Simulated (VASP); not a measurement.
# As (P-1) in VASP: single point with HSE06

Aim: the single point of As with HSE06.

Everything below comes from runs of VASP 6.6.1. Logs are shortened: lines on timing, memory, paths and dates and some standing lists are left out, and cuts for length are marked.

## (1) The cell of the first run

The typed cell holds 1 atom: a = 2.999 Å, b = 2.598 Å, c = 2.582 Å, α = 78.73°, β = 76.84°, γ = 93.49°.

## (2) Single point, HSE06, non-collinear spin, zero start, spin-orbit coupling

The input, POSCAR:

```
As
1.0
    2.9794804000     -0.1006165900      0.3237709600
   -0.1006165900      2.5830128800      0.2618843200
    0.3237709600      0.2618843200      2.5485519600
As
1
Direct
    0.5000000000      0.5000000000      0.5000000000
```

The input, INCAR.step1:

```
SYSTEM = As
PREC = Accurate
ENCUT = 520
EDIFF = 1E-5
ISMEAR = -1
SIGMA = 0.05
LREAL = .False.
LASPH = .True.
NELM = 150
ALGO = Normal
ISIF = 2
LWAVE = .True.
LCHARG = .False.
MAGMOM = 0 0 0
LORBIT = 11
LSORBIT = .True.
GGA_COMPAT = .False.
LORBMOM = .True.
NBANDS = 16
GGA = PE
```

The input, INCAR.step2:

```
SYSTEM = As
PREC = Accurate
ENCUT = 520
EDIFF = 1E-6
ISMEAR = -1
SIGMA = 0.05
LREAL = .False.
LASPH = .True.
NELM = 150
ALGO = Normal
ISIF = 2
LWAVE = .False.
LCHARG = .False.
MAGMOM = 0 0 0
LORBIT = 11
LSORBIT = .True.
GGA_COMPAT = .False.
LORBMOM = .True.
GGA = PE
LHFCALC = .True.
HFSCREEN = 0.2079
PRECFOCK = Normal
NBANDS = 16
ISTART = 1
```

The input, KPOINTS:

```
regular mesh
0
Gamma
  4 4 5
  0 0 0
```

Potentials or basis: VASP PAW PBE potentials, release 64 (As).

Run with:

```
> cat potpaw_PBE.64/As/POTCAR > POTCAR
> cp INCAR.step1 INCAR
> mpirun -np 1 vasp_ncl > vasp.out
> cp INCAR.step2 INCAR
> mpirun -np 1 vasp_ncl > vasp.out
```

OUTCAR:

```text
SYSTEM = As
   PREC = Accurate
   ENCUT = 520
   EDIFF = 1E-6
   ISMEAR = -1
   LREAL = .False.
   LASPH = .True.
   NELM = 150
   ISIF = 2
   LORBIT = 11
   LSORBIT = .True.
   GGA = PE
   LHFCALC = .True.
   HFSCREEN = 0.2079
   PRECFOCK = Normal
   ISTART = 1

 ion  position               nearest neighbor table
   1  0.500  0.500  0.500-

  LATTYP: Found a triclinic cell.
 ALAT       =     5.6561247992
 B/A-ratio  =     0.6800035884
 C/A-ratio  =     0.9385301920
 COS(alpha) =     0.0061830983
 COS(beta)  =     0.5422128882
 COS(gamma) =     0.8271459042

  Lattice vectors:

 A1 = (   2.4544762600,   4.8035248500,  -1.7010123600)
 A2 = (   2.8788638100,   2.4823962900,   0.5856552800)
 A3 = (  -0.7481585100,   2.0592442400,  -4.8352196000)

Analysis of symmetry for initial positions (statically):
=====================================================================
 Subroutine PRICEL returns:
 Original cell was already a primitive cell.

 Routine SETGRP: Setting up the symmetry group for a
 triclinic supercell.

 Subroutine GETGRP returns: Found  2 space group operations
 (whereof  2 operations were pure point group operations)
 out of a pool of  2 trial point group operations.

The static configuration has the point symmetry S_2 .

Analysis of symmetry for dynamics (positions and initial velocities):
=====================================================================
 Subroutine PRICEL returns:
 Original cell was already a primitive cell.

 Routine SETGRP: Setting up the symmetry group for a
 triclinic supercell.

 Subroutine GETGRP returns: Found  2 space group operations
 (whereof  2 operations were pure point group operations)
 out of a pool of  2 trial point group operations.

The dynamic configuration has the point symmetry S_2 .

Analysis of structural, dynamic, and magnetic symmetry:
=====================================================================
 Subroutine PRICEL returns:
 Original cell was already a primitive cell.

 Routine SETGRP: Setting up the symmetry group for a
 triclinic supercell.

 Subroutine GETGRP returns: Found  2 space group operations
 (whereof  2 operations were pure point group operations)
 out of a pool of  2 trial point group operations.

The overall configuration has the point symmetry S_2 .

 Subroutine INISYM returns: Found  2 space group operations
 (whereof  2 operations are pure point group operations),
 and found     1 'primitive' translations

----------------------------------------------------------------------------------------

                                     Primitive cell

  volume of cell :      19.0958

  direct lattice vectors                    reciprocal lattice vectors
     2.979480400 -0.100616590  0.323770960     0.341141460  0.017868729 -0.045175158
    -0.100616590  2.583012880  0.261884320     0.017868729  0.392156622 -0.042567327
     0.323770960  0.261884320  2.548551960    -0.045175158 -0.042567327  0.402492920

  length of vectors
     2.998708853  2.598203732  2.582349342     0.344583201  0.394864642  0.407250934

  position of ions in fractional coordinates (direct lattice)
     0.500000000  0.500000000  0.500000000

  ion indices of the primitive-cell ions
   primitive index   ion index
                 1           1

----------------------------------------------------------------------------------------

 KPOINTS: regular mesh

Automatic generation of k-mesh.
 Grid dimensions read from file:
 generate k-points for:    4    4    5

 Generating k-lattice:

  Cartesian coordinates                     Fractional coordinates (reciprocal lattice)
     0.085285365  0.004467182 -0.011293790     0.250000000  0.000000000  0.000000000
     0.004467182  0.098039156 -0.010641832     0.000000000  0.250000000  0.000000000
    -0.009035032 -0.008513465  0.080498584     0.000000000  0.000000000  0.200000000

  Length of vectors
     0.086145800  0.098716160  0.081450187

[... 61 lines left out ...]
   POTIM  = 0.5000    time-step for ionic-motion
   TEBEG  =    0.0;   TEEND  =   0.0 temperature during run
   PSTRESS=    0.0 pullay stress
   NELECT =       5.0000    total number of electrons
   NUPDOWN=      -1.0000    fix difference up-down
   EMIN   =  10.00;   EMAX   =-10.00  energy-range for DOS
   EFERMI =   0.00;   METHOD = LEGACY
   ISMEAR =    -1;   SIGMA  =   0.05  broadening in eV -4-tet -1-fermi 0-gaus
   EFERMI_NEDOS =   21; number of points for ismear=-14 and -15
   IALGO  =     38    algorithm
   IMIX   =      1    mixing-type and parameters
     AMIX     =   0.40;   BMIX     =  1.00
     AMIX_MAG =   1.60;   BMIX_MAG =  1.00
  volume/ion in A,a.u.               =      19.10       128.86
  Fermi-wavevector in a.u.,A,eV,Ry     =   1.047335  1.979177 14.924385  1.096911
  Thomas-Fermi vector in A             =   2.182211
   LORBIT       =     11    0 simple, 1 ext, 2 COOP (PROOUT), +10 PAW based schemes
   GGA     = PE    functional components
   LHFCALC =     T    Hartree Fock is set to
   PRECFOCK=normal    Normal, Fast or Accurate (Low or Medium for compatibility)
   ENCUT4O =  -1.0   cutoff for four orbital integrals eV
   NKREDX  =     1    reduce k-point grid by
   NKREDY  =     1    reduce k-point grid by
   NKREDZ  =     1    reduce k-point grid by
   AEXX    =    0.2500 exact exchange contribution
   HFSCREEN=    0.2079 screening length (either q_TF or 0.3 A-1)
   HFSCREENC=   0.2079 screening length for correlation (either q_TF or 0.3 A-1)
   ENCUTFOCK=  -1.0 apply spherical cutoff to Coloumb kernel
   IVDW    =     0    specifies the selected vdW correction
   LEPSILON=     F    determine dielectric tensor
   LRPA    =     F    only Hartree local field effects (RPA)
  energy-cutoff  :      520.00
  volume of cell :       19.10
 maximum number of plane-waves:      1048
 NGX is ok and might be reduce to    24

 number of electron       5.0000000 magnetization       0.0000000      0.0000000      0.0000000

 number of electron       5.0000000 magnetization      -0.0000000      0.0000000     -0.0000000

 number of electron       5.0000000 magnetization       0.0000000      0.0000000     -0.0000000

 Free energy of the ion-electron system (eV)
  ---------------------------------------------------
  ext. energy  EPLUGINS =         0.00000000
  ---------------------------------------------------
  free energy    TOTEN  =        -4.95938663 eV

  energy without entropy =       -4.95717022  energy(sigma->0) =       -4.95827842

 E-fermi :   6.2571     XC(G=0):  -8.8095

 val. band max:        6.1499035227   @ k =  -0.2500  -0.2500   0.2000
 cond. band min:       6.3984718680   @ k =   0.2500   0.0000   0.4000
 fundamental gap:      0.2485683453
 Fermi energy:         6.2570588553

 k-point     1 :       0.0000    0.0000    0.0000
  band No.  band energies     occupation
      1     -10.9944      1.00000
      2     -10.9944      1.00000
      3       7.9330      0.00000
      4       7.9330      0.00000
      5      12.6752      0.00000
      6      12.6752      0.00000
[... 433 lines left out ...]
      3       4.6649      1.00000
      4       4.6649      1.00000
      5       6.7855      0.00003
      6       6.7855      0.00003
[... 8 lines left out ...]
     15      27.3746      0.00000
     16      27.3746      0.00000

 [... further k-points ...]

------------------------ aborting loop because EDIFF is reached ----------------------------------------

  FORCE on cell =-STRESS in cart. coord.  units (eV):
  Direction    XX          YY          ZZ          XY          YZ          ZX
  --------------------------------------------------------------------------------------
  -------------------------------------------------------------------------------------
  Total       -0.9172387      3.9744084     -2.0438092     -0.1305667     -0.0585981     -0.5118310
  in kB      -76.9583560    333.4616359   -171.4801053    -10.9548318     -4.9165094    -42.9437527
  external PRESSURE =      28.3410582 kB  Pullay stress =       0.0000000 kB

 VOLUME and BASIS-vectors are now :
 -----------------------------------------------------------------------------
  energy-cutoff  :      520.00
  volume of cell :       19.10
      direct lattice vectors                 reciprocal lattice vectors
     2.979480400 -0.100616590  0.323770960     0.341141460  0.017868729 -0.045175158
    -0.100616590  2.583012880  0.261884320     0.017868729  0.392156622 -0.042567327
     0.323770960  0.261884320  2.548551960    -0.045175158 -0.042567327  0.402492920

 POSITION                                       TOTAL-FORCE (eV/Angst)
 -----------------------------------------------------------------------------------
      1.60132      1.37214      1.56710        -0.000000      0.000000      0.000000
 -----------------------------------------------------------------------------------
    total drift:                               -0.000000     -0.000000     -0.000000

  FREE ENERGIE OF THE ION-ELECTRON SYSTEM (eV)
  ---------------------------------------------------
  free  energy   TOTEN  =        -4.9593866261 eV

  energy  without entropy=       -4.9571702211  energy(sigma->0) =       -4.95827842

 orbital moment (x)

 # of ion     p       d       tot
 ----------------------------------------
  1         0.000   0.000   0.000
 ----------------------------------------
            0.000   0.000   0.000

 orbital moment (y)

 # of ion     p       d       tot
 ----------------------------------------
  1        -0.000  -0.000  -0.000
 ----------------------------------------
           -0.000  -0.000  -0.000

 orbital moment (z)

 # of ion     p       d       tot
 ----------------------------------------
  1        -0.000   0.000  -0.000
 ----------------------------------------
           -0.000   0.000  -0.000

 Spin-Orbit-Coupling matrix elements

 Ion:    1  E_soc:     -0.0266240
 l=   1
     0.0000000    -0.0040234    -0.0051470
    -0.0040234     0.0000000    -0.0041304
    -0.0051470    -0.0041304     0.0000000
 l=   2
     0.0000000    -0.0000007     0.0000000    -0.0000013     0.0000036
    -0.0000007     0.0000000    -0.0000026    -0.0000034    -0.0000004
     0.0000000    -0.0000026     0.0000000    -0.0000036     0.0000000
    -0.0000013    -0.0000034    -0.0000036     0.0000000    -0.0000030
     0.0000036    -0.0000004     0.0000000    -0.0000030     0.0000000
 l=   3
     0.0000000     0.0000000     0.0000000     0.0000000     0.0000000     0.0000000     0.0000000
     0.0000000     0.0000000     0.0000000     0.0000000     0.0000000     0.0000000     0.0000000
     0.0000000     0.0000000     0.0000000     0.0000000     0.0000000     0.0000000     0.0000000
     0.0000000     0.0000000     0.0000000     0.0000000     0.0000000     0.0000000     0.0000000
     0.0000000     0.0000000     0.0000000     0.0000000     0.0000000     0.0000000     0.0000000
     0.0000000     0.0000000     0.0000000     0.0000000     0.0000000     0.0000000     0.0000000
     0.0000000     0.0000000     0.0000000     0.0000000     0.0000000     0.0000000     0.0000000

 total charge

# of ion       s       p       d       tot
------------------------------------------
    1        1.322   1.327   0.068   2.717

 magnetization (x)

# of ion       s       p       d       tot
------------------------------------------
    1       -0.000  -0.000   0.000  -0.000

 magnetization (y)

# of ion       s       p       d       tot
------------------------------------------
    1        0.000   0.000  -0.000   0.000

 magnetization (z)

# of ion       s       p       d       tot
------------------------------------------
    1       -0.000   0.000   0.000  -0.000
```

Wall time 15 min (1 thread of Intel Xeon Platinum 8259CL at 2.50GHz (Skylake/Cascade Lake), shared host); peak memory 0.29 GiB.

Results:

```yaml
Free_energy: -4.9594 eV
Pressure: 2.8 GPa
Net_moment: 0.00 μB per cell
Valence_electrons_inside_the_program's_atomic_spheres: As 2.72
```

Moments on the atoms (μB; x, y, z):
```
As  0.00 0.00 0.00
```

Caveat: the k points lie up to 0.62 Å⁻¹ apart; the PAW data sets were made with another functional, which shifts forces and pressure a little.
